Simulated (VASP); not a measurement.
Here is a VASP 6.6.1 calculation.

The input INCAR:

```
SYSTEM = YbSe2
PREC = Accurate
ENCUT = 520
EDIFF = 1E-6
ISMEAR = 0
SIGMA = 0.05
LREAL = .FALSE.
LASPH = .TRUE.
NELM = 150
ALGO = Normal
ISIF = 2
LWAVE = .FALSE.
LCHARG = .FALSE.
ISPIN = 2
MAGMOM = 0.05 0 0
LORBIT = 11
LMAXMIX = 6
GGA = PE
NBANDS = 29
```

File KPOINTS:

```
regular mesh
0
G
  10 10 10
  0 0 0
```

The input POSCAR:

```
YbSe2
1.0
    0.0000000000      3.3857225238      3.3857225238
    3.3857225238      0.0000000000      3.3857225238
    3.3857225238      3.3857225238      0.0000000000
Yb Se
1 2
Direct
    0.0000000000      0.0000000000      0.0000000000
    0.2500000000      0.2500000000      0.2500000000
    0.7500000000      0.7500000000      0.7500000000
```

Potentials or basis: VASP PAW PBE potentials, release 64 (Yb, Se).

Run with:

```bash
$ cat potpaw_PBE.64/Yb/POTCAR potpaw_PBE.64/Se/POTCAR > POTCAR
$ mpirun -np 1 vasp_std > vasp.out
```

(1) What does it give for the pressure?

(2) Predict the site moments.

## Answers

(1) 5.0 GPa.

(2) Yb +0.02; Se +0.01 μB.

Caveat: the cell stands under pressure.

The PBE single point behind this (3 atoms in its input) took 6.5 min on one MPI rank of AMD EPYC 9R45 (Zen 5). The host was shared with other jobs.
